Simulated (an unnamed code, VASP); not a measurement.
# Two plane-wave programs on MnO

```
CELL_PARAMETERS angstrom
0.00000 2.22391 2.22391
2.22391 0.00000 2.22391
2.22391 2.22391 0.00000
ATOMIC_POSITIONS crystal
Mn 0.00000 0.00000 0.00000
O 0.50000 0.50000 0.50000
```

Alike in both runs: task relaxation of cell and atoms; functional LDA; k mesh 10 × 10 × 10; occupations fermi-dirac, width 0.05 eV; collinear spin.

|  | VASP | unnamed code |
| --- | --- | --- |
| version | VASP 6.6.1 | unnamed code |
| potentials or method | VASP PAW LDA potentials, release 64 (Mn_pv, O) | unnamed-code PAW |
| plane-wave cutoff (eV) | 600 | 420 |
| valence electrons in the cell | 19 | 21 |

```csv
,VASP,unnamed code,unnamed code less VASP
"gap on the k mesh at the Fermi level, each at its own relaxed structure (eV)",none,none,-
net moment per atom (μB),1.98,2.06,+0.086
size of the moment on the site where the two differ most (μB),3.65,3.48,-0.167
relaxed volume (Å³/atom),9.32,9.44,+0.124
relaxed cell length with the largest relative difference (Å),2.976,2.989,+0.0131
```

LDA's correlation is that of Perdew and Zunger in VASP and of Perdew and Wang (1992) in the unnamed code. Site moments also hang on the region over which each program counts them. A gap of «none» marks a metal or a gap that the smearing closes. VASP's potentials hold 19 valence electrons a cell and the unnamed code's 21, so a difference there can come from the potentials and not from the codes.

Noted on VASP's run: the volume moved by over 15 %. Noted on the unnamed code's run: the plane-wave basis is chosen anew once the cell has moved, so the energies of steps on either side of that aren't comparable.

Time and hardware:

- unnamed code: 9.4 s of wall time on 2 threads of an Arm Neoverse V2, started by `dft run input.yaml --threads 2 --pin off --max-ram 5632MiB --backend cpu --events-out ev --progress --plain --runs-dir out`.

Each run was timed once on a shared host, so it is rough. The unnamed code's time covers its whole relaxation, of 9 steps. The unnamed code was a development build. These times show the scale of the cost.
